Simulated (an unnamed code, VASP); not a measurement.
## W3O in VASP and in the unnamed code

```
W O
1.0
     4.83135    0.03624    0.00000
     0.03624    4.83135    0.00000
     0.00000    0.00000    4.83135
W O
6 2
Cartesian
  2.4429 3.6416 0.0000
  0.0181 2.4157 3.6235
  1.2078 0.0091 2.4157
  2.4247 1.2260 0.0000
  0.0181 2.4157 1.2078
  3.6235 0.0272 2.4157
  2.4338 2.4338 2.4157
  0.0000 0.0000 0.0000
```

Change from the starting cell: strain +0.0150 x Voigt [0, 0, 0, 0, 0, 1], atoms carried along.

Alike in both runs: task single point; functional PBEsol; k mesh 8 × 8 × 8; occupations gaussian, width 0.15 eV; no spin polarisation.

|  | VASP | unnamed code |
| --- | --- | --- |
| version | VASP 6.6.1 | unnamed code |
| potentials or method | VASP PAW PBE potentials, release 64 (W_sv, O) | scalar-relativistic, plane waves, PAW |
| plane-wave cutoff (eV) | 520 | 420 |
| valence electrons in the cell | 96 | 96 |

|  | VASP | unnamed code | unnamed code less VASP |
| --- | --- | --- | --- |
| gap on the k mesh at the Fermi level (eV) | none | none | - |
| pressure (GPa) | 1.0 | 0.0 | -1.04 |
| traceless stress, the component that is largest in VASP (GPa) | -0.19 | -0.18 | +0.006 |
| rms of the force components (eV/Å) | 0.051 | 0.051 | 0.0000 |

VASP's potentials were made for PBE, not for PBEsol. Atom by atom the forces differ by 0.000 eV/Å (rms over components). A gap of «none» marks a metal or a gap that the smearing closes. The functional is the same, so the differences come from potentials, cutoffs and numerics.

Spin-orbit coupling is off throughout.

How long it took:

|  | VASP | unnamed code |
| --- | --- | --- |
| wall time | not given | 34 s |
| run on | 1 core | 2 threads |
| processor | AMD EPYC 7R13 | Intel Xeon at 2.5 GHz (Skylake/Cascade Lake) |
| launch command | `mpirun -np 1 vasp_std > vasp.out` | `dft run input.yaml --threads 2 --pin off --max-ram 5120MiB --backend cpu --events-out ev --progress --plain --runs-dir out` |

Each time is that of a single run on a host shared with other jobs, which can slow it. A time includes anything else that the run computed. The unnamed code was a development build. These times show the scale of the cost.
